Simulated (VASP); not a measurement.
Input of a VASP 6.6.1 run:

INCAR

```
ALGO = Normal ; EDIFF = 1E-6
ENCUT = 500 ; GGA = PE
GGA_COMPAT = F ; ISIF = 2
ISMEAR = 0 ; LASPH = T
LCHARG = F ; LREAL = F
LWAVE = F ; NBANDS = 33
NELM = 120 ; PREC = Accurate
SIGMA = 0.1
```

File KPOINTS:

```
k-points
0
Gamma
  6 6 2
```

File POSCAR:

```
CdTe6
1.0
    4.6836790274      0.0000000000      0.0000000000
   -2.3418395137      4.0561850209      0.0000000000
    0.0000000000      0.0000000000     12.7875326162
Cd Te
1 6
Direct
    0.0000000000      0.0000000000      0.2093269454
    0.3333333333      0.6666666667      0.2935101030
    0.0000000000      0.0000000000      0.9821185622
    0.6666666667      0.3333333333      0.8615873385
    0.6666666667      0.3333333333      0.4673901875
    0.0000000000      0.0000000000      0.5787647049
    0.3333333333      0.6666666667      0.7293021585
```

Potentials or basis: VASP PAW PBE potentials, release 64 (Cd, Te).

The run is started by

```console
$ cat potpaw_PBE.64/Cd/POTCAR potpaw_PBE.64/Te/POTCAR > POTCAR
$ mpirun -np 1 vasp_std > vasp.out
```

Task: Estimate the band gap on the k mesh.

Result: Zero (bands 24 and 25 overlap by 1.10 eV).

Task: Estimate the pressure.

Result: -0.2 GPa.

Task: Predict the largest force.

Result: 0.258 eV/Å.

Stress tensor (GPa, compression positive):
```
-0.26  0.00  0.00
 0.00 -0.26  0.00
 0.00  0.00 -0.04
```

Caveat: spin-orbit coupling is left out, which moves the levels of the heavy elements.

Cost: the PBE single point behind this (7 atoms in its input) needed 2.3 min of wall time on one MPI rank of Intel Xeon (Emerald Rapids). The host was shared, so the time is rough.
